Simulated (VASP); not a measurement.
# Sr2MgCl2 (C2/c) in VASP: single point with PBE

Aim: the single point of Sr2MgCl2 with PBE.

Everything below comes from runs of VASP 6.6.1. Logs are shortened: lines on timing, memory, paths and dates and some standing lists are left out, and cuts for length are marked.

### 1 The cell of the first run

Symmetry: C2/c, No. 15, monoclinic system. The conventional cell has a = 10.751 Å, b = 6.272 Å, c = 8.694 Å, α = 90.00°, β = 103.17°, γ = 90.00°. Within 3.7 Å of Cl (site symmetry 1) lie 2 Cl at 2.83 to 3.39 Å and 2 Mg at 2.86 to 2.89 Å and 6 Sr at 3.34 to 3.41 Å. Within 3.8 Å of Mg (site symmetry 2) lie 4 Cl at 2.86 to 2.89 Å and 8 Sr at 3.66 to 3.77 Å. Sr (site symmetry 1) has 6 Cl at 3.34 to 3.41 Å and 4 Mg at 3.66 to 3.77 Å and 5 Sr at 3.98 to 4.02 Å within 4.4 Å.

### 2 Single point, PBE

INCAR reads:

```
SYSTEM = Sr2MgCl2
ALGO = Normal ; EDIFF = 1E-6
ENCUT = 520 ; GGA = PE
ISIF = 2 ; ISMEAR = -1
LASPH = .True. ; LCHARG = .False.
LREAL = .False. ; LWAVE = .False.
NBANDS = 47 ; NELM = 100
PREC = Accurate ; SIGMA = 0.1
```

KPOINTS reads:

```
k-points
0
Gamma
  6 6 4
  0 0 0
```

POSCAR reads:

```
Sr2MgCl2
1.0
    5.3755520000      3.1359130000      0.0000000000
    5.3755520000     -3.1359130000      0.0000000000
    1.9807660000      0.0000000000     -8.4649980000
Cl Mg Sr
4 2 4
Direct
    0.2738200000      0.9983600000      0.9974400000
    0.0016400000      0.7261800000      0.5025600000
    0.7261800000      0.0016400000      0.0025600000
    0.9983600000      0.2738200000      0.4974400000
    0.1312000000      0.8688000000      0.7500000000
    0.8688000000      0.1312000000      0.2500000000
    0.4930200000      0.2106200000      0.6477800000
    0.7893800000      0.5069800000      0.8522200000
    0.5069800000      0.7893800000      0.3522200000
    0.2106200000      0.4930200000      0.1477800000
```

Potentials or basis: VASP PAW PBE potentials, release 64 (Cl, Mg, Sr_sv).

Command:

```
cat potpaw_PBE.64/Cl/POTCAR potpaw_PBE.64/Mg/POTCAR potpaw_PBE.64/Sr_sv/POTCAR > POTCAR
mpirun -np 1 vasp_std > vasp.out
```

OUTCAR:

```text
SYSTEM = Sr2MgCl2
   EDIFF = 1E-6
   ENCUT = 520
   GGA = PE
   ISIF = 2
   ISMEAR = -1
   LASPH = .True.
   LREAL = .False.
   NELM = 100
   PREC = Accurate

 ion  position               nearest neighbor table
   1  0.274  0.998  0.997-   5 2.86   6 2.89  10 3.34   8 3.35   7 3.38   8 3.39  10 3.40   9 3.41

   2  0.002  0.726  0.503-   5 2.86   6 2.89   9 3.34   7 3.35   8 3.38   7 3.39   9 3.40  10 3.41

   3  0.726  0.002  0.003-   6 2.86   5 2.89   8 3.34  10 3.35   9 3.38  10 3.39   8 3.40   7 3.41

   4  0.998  0.274  0.497-   6 2.86   5 2.89   7 3.34   9 3.35  10 3.38   9 3.39   7 3.40   8 3.41

   5  0.131  0.869  0.750-   1 2.86   2 2.86   3 2.89   4 2.89   8 3.66   7 3.66   8 3.68   7 3.68
                            10 3.74   9 3.74   7 3.77   8 3.77
   6  0.869  0.131  0.250-   3 2.86   4 2.86   1 2.89   2 2.89   9 3.66  10 3.66  10 3.68   9 3.68
                             8 3.74   7 3.74   9 3.77  10 3.77
   7  0.493  0.211  0.648-   4 3.34   2 3.35   1 3.38   2 3.39   4 3.40   3 3.41   5 3.66   5 3.68
                             6 3.74   5 3.77   9 3.98   8 3.99   8 4.00   8 4.00   9 4.02  10 4.69
   8  0.789  0.507  0.852-   3 3.34   1 3.35   2 3.38   1 3.39   3 3.40   4 3.41   5 3.66   5 3.68
                             6 3.74   5 3.77  10 3.98   7 3.99   7 4.00   7 4.00  10 4.02   9 4.69
   9  0.507  0.789  0.352-   2 3.34   4 3.35   3 3.38   4 3.39   2 3.40   1 3.41   6 3.66   6 3.68
                             5 3.74   6 3.77   7 3.98  10 3.99  10 4.00  10 4.00   7 4.02   8 4.69
  10  0.211  0.493  0.148-   1 3.34   3 3.35   4 3.38   3 3.39   1 3.40   2 3.41   6 3.66   6 3.68
                             5 3.74   6 3.77   8 3.98   9 3.99   9 4.00   9 4.00   8 4.02   7 4.69

  LATTYP: Found a base centered monoclinic cell.
 ALAT       =    10.7511040000
 B/A-ratio  =     0.5833657641
 C/A-ratio  =     0.8086289836
 COS(beta)  =    -0.2278404376

  Lattice vectors:

 A1 = (  -5.3755520000,  -3.1359130000,   0.0000000000)
 A2 = (  -5.3755520000,   3.1359130000,   0.0000000000)
 A3 = (   1.9807660000,   0.0000000000,  -8.4649980000)

Analysis of symmetry for initial positions (statically):
=====================================================================
 Subroutine PRICEL returns:
 Original cell was already a primitive cell.

 Routine SETGRP: Setting up the symmetry group for a
 base centered monoclinic supercell.

 Subroutine GETGRP returns: Found  4 space group operations
 (whereof  2 operations were pure point group operations)
 out of a pool of  4 trial point group operations.

The static configuration has the point symmetry S_2 .
 The point group associated with its full space group is C_2h.

Analysis of symmetry for dynamics (positions and initial velocities):
=====================================================================
 Subroutine PRICEL returns:
 Original cell was already a primitive cell.

 Routine SETGRP: Setting up the symmetry group for a
 base centered monoclinic supercell.

 Subroutine GETGRP returns: Found  4 space group operations
 (whereof  2 operations were pure point group operations)
 out of a pool of  4 trial point group operations.

The dynamic configuration has the point symmetry S_2 .
 The point group associated with its full space group is C_2h.

 Subroutine INISYM returns: Found  4 space group operations
 (whereof  2 operations are pure point group operations),
 and found     1 'primitive' translations

----------------------------------------------------------------------------------------

                                     Primitive cell

  volume of cell :     285.3934

  direct lattice vectors                    reciprocal lattice vectors
     5.375552000  3.135913000  0.000000000     0.093013704  0.159443199  0.021764728
     5.375552000 -3.135913000  0.000000000     0.093013704 -0.159443199  0.021764728
     1.980766000  0.000000000 -8.464998000     0.000000000  0.000000000 -0.118133519

  length of vectors
     6.223384099  6.223384099  8.693654300     0.185869272  0.185869272  0.118133519

  position of ions in fractional coordinates (direct lattice)
     0.273820000  0.998360000  0.997440000
     0.001640000  0.726180000  0.502560000
     0.726180000  0.001640000  0.002560000
     0.998360000  0.273820000  0.497440000
     0.131200000  0.868800000  0.750000000
     0.868800000  0.131200000  0.250000000
     0.493020000  0.210620000  0.647780000
     0.789380000  0.506980000  0.852220000
     0.506980000  0.789380000  0.352220000
     0.210620000  0.493020000  0.147780000

  ion indices of the primitive-cell ions
   primitive index   ion index
                 1           1
                 2           2
                 3           3
                 4           4
                 5           5
                 6           6
                 7           7
                 8           8
                 9           9
                10          10

----------------------------------------------------------------------------------------

 KPOINTS: k-points

Automatic generation of k-mesh.
 Grid dimensions read from file:
 generate k-points for:    6    6    4

 Generating k-lattice:

  Cartesian coordinates                     Fractional coordinates (reciprocal lattice)
     0.015502284  0.026573866  0.003627455     0.166666667  0.000000000  0.000000000
     0.015502284 -0.026573866  0.003627455     0.000000000  0.166666667  0.000000000
     0.000000000  0.000000000 -0.029533380     0.000000000  0.000000000  0.250000000

  Length of vectors
     0.030978212  0.030978212  0.029533380

  Shift w.r.t. Gamma in fractional coordinates (k-lattice)
     0.000000000  0.000000000  0.000000000

 Subroutine IBZKPT returns following result:
 ===========================================

 Found     47 irreducible k-points:

 Following reciprocal coordinates:
            Coordinates               Weight
  0.000000  0.000000  0.000000      1.000000
  0.166667  0.000000 -0.000000      4.000000
  0.333333 -0.000000 -0.000000      4.000000
  0.500000  0.000000  0.000000      2.000000
  0.166667  0.166667 -0.000000      2.000000
  0.333333  0.166667  0.000000      4.000000
[... 16 lines left out ...]
 -0.333333  0.166667  0.250000      4.000000
 -0.166667  0.166667  0.250000      4.000000
 [... further k-points ...]
   k-points           NKPTS =     47   k-points in BZ     NKDIM =     47   number of bands    NBANDS=     47
   number of dos      NEDOS =    301   number of ions     NIONS =     10
   total plane-waves  NPLWV = 161280
   dimension x,y,z NGX =    48 NGY =   48 NGZ =   70
   dimension x,y,z NGXF=    96 NGYF=   96 NGZF=  140
   ions per type =               4   2   4
   NGX,Y,Z   is equivalent  to a cutoff of  12.82, 12.82, 13.39 a.u.
   NGXF,Y,Z  is equivalent  to a cutoff of  25.64, 25.64, 26.77 a.u.
 SYSTEM =  Sr2MgCl2
   PREC   = accura    normal or accurate (medium, high low for compatibility)
   ISTART =      0    job   : 0-new  1-cont  2-samecut
   ICHARG =      2    charge: 1-file 2-atom 10-const
   ISPIN  =      1    spin polarized calculation?
   LNONCOLLINEAR =      F non collinear calculations
   LSORBIT =      F    spin-orbit coupling
   LASPH  =      T    aspherical Exc in radial PAW
   ENCUT  =  520.0 eV  38.22 Ry    6.18 a.u.  11.57 11.57 16.16*2*pi/ulx,y,z
   NELM   =    100;   NELMIN=  2; NELMDL= -5     # of ELM steps
   EDIFF  = 0.1E-05   stopping-criterion for ELM
   LREAL  =      F    real-space projection
   EDIFFG = 0.1E-04   stopping-criterion for IOM
   NSW    =      0    number of steps for IOM
   IBRION =     -1    ionic relax: 0-MD 1-quasi-New 2-CG
   NFREE  =      0    steps in history (QN), initial steepest desc. (CG)
   ISIF   =      2    stress and relaxation
   ISYM   =      2    0-nonsym 1-usesym 2-fastsym
   POTIM  = 0.5000    time-step for ionic-motion
   TEBEG  =    0.0;   TEEND  =   0.0 temperature during run
   PSTRESS=    0.0 pullay stress
   NELECT =      72.0000    total number of electrons
   NUPDOWN=      -1.0000    fix difference up-down
   EMIN   =  10.00;   EMAX   =-10.00  energy-range for DOS
   EFERMI =   0.00;   METHOD = LEGACY
   ISMEAR =    -1;   SIGMA  =   0.10  broadening in eV -4-tet -1-fermi 0-gaus
   EFERMI_NEDOS =   21; number of points for ismear=-14 and -15
   IALGO  =     38    algorithm
   IMIX   =      4    mixing-type and parameters
     AMIX     =   0.40;   BMIX     =  1.00
     AMIX_MAG =   1.60;   BMIX_MAG =  1.00
  volume/ion in A,a.u.               =      28.54       192.59
  Fermi-wavevector in a.u.,A,eV,Ry     =   1.034438  1.954804 14.559070  1.070061
  Thomas-Fermi vector in A             =   2.168733
   LORBIT       =      0    0 simple, 1 ext, 2 COOP (PROOUT), +10 PAW based schemes
   GGA     = PE    functional components
[... 5 lines left out ...]
 non-spin polarized calculation
  energy-cutoff  :      520.00
  volume of cell :      285.39
 maximum number of plane-waves:      7713
 NGX is ok and might be reduce to    48

 number of electron      71.9999999 magnetization

 Free energy of the ion-electron system (eV)
  ---------------------------------------------------
  ext. energy  EPLUGINS =         0.00000000
  ---------------------------------------------------
  free energy    TOTEN  =       -26.01877270 eV

  energy without entropy =      -25.78431178  energy(sigma->0) =      -25.90154224

 E-fermi :   4.1499     XC(G=0):  -8.6824

 val. band max:        4.1402768211   @ k =  -0.3333   0.0000   0.2500
 cond. band min:       4.1537756761   @ k =   0.0000   0.0000   0.0000
 fundamental gap:      0.0134988550
 Fermi energy:         4.1499203645

 k-point     1 :       0.0000    0.0000    0.0000
  band No.  band energies     occupation
      1     -32.6854      2.00000
      2     -32.6728      2.00000
      3     -32.6668      2.00000
      4     -32.6567      2.00000
      5     -14.8296      2.00000
      6     -14.7864      2.00000
[... 39 lines left out ...]
     46       6.6880      0.00000
     47       6.6988      0.00000

 k-point     2 :       0.1667    0.0000   -0.0000
  band No.  band energies     occupation
      1     -32.6840      2.00000
      2     -32.6722      2.00000
      3     -32.6674      2.00000
      4     -32.6581      2.00000
      5     -14.8677      2.00000
      6     -14.7923      2.00000
[... 39 lines left out ...]
     46       6.6386      0.00000
     47       6.9404      0.00000

 k-point     3 :       0.3333   -0.0000   -0.0000
  band No.  band energies     occupation
      1     -32.6804      2.00000
      2     -32.6709      2.00000
      3     -32.6688      2.00000
      4     -32.6614      2.00000
      5     -14.9027      2.00000
      6     -14.8314      2.00000
[... 39 lines left out ...]
     46       6.5633      0.00000
     47       6.7664      0.00000

 k-point     4 :       0.5000    0.0000    0.0000
  band No.  band energies     occupation
      1     -32.6777      2.00000
      2     -32.6716      2.00000
      3     -32.6683      2.00000
      4     -32.6640      2.00000
      5     -14.9095      2.00000
      6     -14.8563      2.00000
[... 939 lines left out ...]
     46       6.3717      0.00000
     47       6.6667      0.00000

 k-point    23 :      -0.3333    0.1667    0.2500
  band No.  band energies     occupation
      1     -32.6774      2.00000
      2     -32.6718      2.00000
      3     -32.6685      2.00000
      4     -32.6638      2.00000
      5     -14.8945      2.00000
      6     -14.8656      2.00000
[... 39 lines left out ...]
     46       6.5288      0.00000
     47       6.5792      0.00000

 k-point    24 :      -0.1667    0.1667    0.2500
  band No.  band energies     occupation
      1     -32.6807      2.00000
      2     -32.6742      2.00000
      3     -32.6658      2.00000
      4     -32.6609      2.00000
      5     -14.8794      2.00000
      6     -14.8417      2.00000
[... 39 lines left out ...]
     46       6.7834      0.00000
     47       7.0012      0.00000

 [... further k-points ...]
[... 5 lines left out ...]
  --------------------------------------------------------------------------------------
  -------------------------------------------------------------------------------------
  Total        8.3624703      1.8095160      0.1285739      0.0000000      0.0000000     -0.5026491
  in kB       46.9462861     10.1584882      0.7218045      0.0000000      0.0000000     -2.8218347
  external PRESSURE =      19.2755263 kB  Pullay stress =       0.0000000 kB

 VOLUME and BASIS-vectors are now :
 -----------------------------------------------------------------------------
  energy-cutoff  :      520.00
  volume of cell :      285.39
      direct lattice vectors                 reciprocal lattice vectors
     5.375552000  3.135913000  0.000000000     0.093013704  0.159443199  0.021764728
     5.375552000 -3.135913000  0.000000000     0.093013704 -0.159443199  0.021764728
     1.980766000  0.000000000 -8.464998000     0.000000000  0.000000000 -0.118133519

 POSITION                                       TOTAL-FORCE (eV/Angst)
 -----------------------------------------------------------------------------------
      8.81436     -2.27209     -8.44333        -0.886739     -0.380304     -0.057640
      4.90789     -2.27209     -4.25417         0.886739     -0.380304      0.057640
      3.91751      2.27209     -0.02167         0.886739      0.380304      0.057640
      7.82398      2.27209     -4.21083        -0.886739      0.380304     -0.057640
      6.86113     -2.31305     -6.34875         0.000000      0.960789      0.000000
      5.87074      2.31305     -2.11625         0.000000     -0.960789      0.000000
      5.06555      0.88558     -5.48346         0.025256     -0.246350      0.076282
      8.65670      0.88558     -7.21404        -0.025256     -0.246350     -0.076282
      7.66632     -0.88558     -2.98154        -0.025256      0.246350     -0.076282
      4.07517     -0.88558     -1.25096         0.025256      0.246350      0.076282
 -----------------------------------------------------------------------------------
    total drift:                                0.000000      0.000000     -0.000000

  FREE ENERGIE OF THE ION-ELECTRON SYSTEM (eV)
  ---------------------------------------------------
  free  energy   TOTEN  =       -26.0187726951 eV

  energy  without entropy=      -25.7843117835  energy(sigma->0) =      -25.90154224
```

It took 13 min on 1 thread of Intel Xeon (Emerald Rapids), shared host; peak memory 0.75 GiB.

What came out:

```yaml
Free_energy: -26.0188 eV
Pressure: 1.9 GPa
Largest_force: 0.967 eV/Å
Band_gap_on_the_k_mesh: zero (bands 36 and 37 overlap by 0.29 eV)
```

Forces on the atoms (eV/Å):
```
Cl  -0.887 -0.380 -0.058
Cl   0.887 -0.380  0.058
Cl   0.887  0.380  0.058
Cl  -0.887  0.380 -0.058
Mg   0.000  0.961  0.000
Mg   0.000 -0.961  0.000
Sr   0.025 -0.246  0.076
Sr  -0.025 -0.246 -0.076
Sr  -0.025  0.246 -0.076
Sr   0.025  0.246  0.076
```

Stress tensor (GPa, compression positive):
```
 4.69  0.00 -0.28
 0.00  1.02  0.00
-0.28  0.00  0.07
```
